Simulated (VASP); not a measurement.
The system is AlGa3Sb4.

```
CELL_PARAMETERS angstrom
4.42663 0.00033 0.04550
0.00033 4.41513 0.03077
0.12848 0.08691 12.47598
ATOMIC_POSITIONS crystal
Al 0.04692 0.00472 0.49902
Ga 0.99052 0.99558 0.99586
Ga 0.48937 0.48544 0.25117
Ga 0.49511 0.53543 0.75843
Sb 0.49351 0.01736 0.12177
Sb 0.95391 0.47082 0.37123
Sb 0.56395 0.03948 0.62755
Sb 0.96671 0.45117 0.87497
```

| Property | Result |
| --- | --- |
| Program | VASP 6.6.1 |
| Task | relaxation of cell and atoms |
| Functional | PBE |
| Potentials or basis | VASP PAW PBE potentials, release 64 (Al, Ga_d, Sb) |
| Cutoff | 500 eV |
| k mesh | 6 × 6 × 2 |
| Occupations | gaussian, width 0.2 eV |
| Spin | no spin polarisation |

At the start: pressure -0.1 GPa; volume 30.47 Å³/atom.

Q: How do energy, volume and symmetry change on relaxing?

A: Over 20 steps the energy falls by 85.9 meV/atom and the volume is 30.13 Å³/atom (-1.1 %); space group P1 (No. 1, to 0.1 Å) before, P-4m2 (No. 115, to 0.1 Å).

Step by step:
| step | energy change (eV) | largest force (eV/Å) | pressure (GPa) | volume (Å³) |
| --- | --- | --- | --- | --- |
| 1 | 0.0000 | 1.9909 | -0.08 | 243.79 |
| 2 | -0.4704 | 0.6480 | -0.55 | 243.21 |
| 3 | -0.5085 | 0.5647 | -0.47 | 242.94 |
| 4 | -0.5857 | 0.2985 | 0.14 | 239.42 |
| 5 | -0.5863 | 0.3199 | 0.22 | 239.09 |
| 6 | -0.6054 | 0.2542 | 0.01 | 240.20 |
| 7 | -0.6175 | 0.2286 | -0.30 | 242.00 |
| 8 | -0.6316 | 0.2283 | -0.09 | 240.94 |
| 9 | -0.6382 | 0.2896 | 0.18 | 239.65 |
| 10 | -0.6523 | 0.2249 | 0.16 | 239.88 |
| 11 | -0.6680 | 0.1826 | 0.11 | 240.41 |
| 12 | -0.6784 | 0.0940 | -0.11 | 241.64 |
| 13 | -0.6796 | 0.1039 | -0.21 | 242.25 |
| 14 | -0.6840 | 0.0887 | 0.03 | 240.88 |
| 15 | -0.6840 | 0.0879 | 0.03 | 240.90 |
| 16 | -0.6857 | 0.0418 | 0.03 | 240.84 |
| 17 | -0.6861 | 0.0523 | 0.04 | 240.80 |
| 18 | -0.6867 | 0.0359 | -0.05 | 241.28 |
| 19 | -0.6867 | 0.0305 | -0.03 | 241.17 |
| 20 | -0.6870 | 0.0114 | 0.00 | 241.01 |

Final structure:
```
Al Ga Sb
1.0
     4.40740    0.00044   -0.00060
     0.00141    4.40742   -0.00012
    -0.00174   -0.00174   12.40722
Al Ga Sb
1 3 4
Direct
  0.00119 0.00070 0.49999
  0.99798 0.99917 0.99999
  0.49981 0.49851 0.24951
  0.50086 0.50148 0.75047
  0.49820 0.99862 0.12481
  0.00009 0.50051 0.37469
  0.50116 0.00142 0.62526
  0.00072 0.49959 0.87527
```

Cost: the PBE cell relaxation behind this (8 atoms in its input) took 54 min of wall time on one MPI rank of Intel Xeon Platinum 8375C (Ice Lake). The command was `mpirun -np 1 vasp_std > vasp.out`. The host was shared with other jobs.
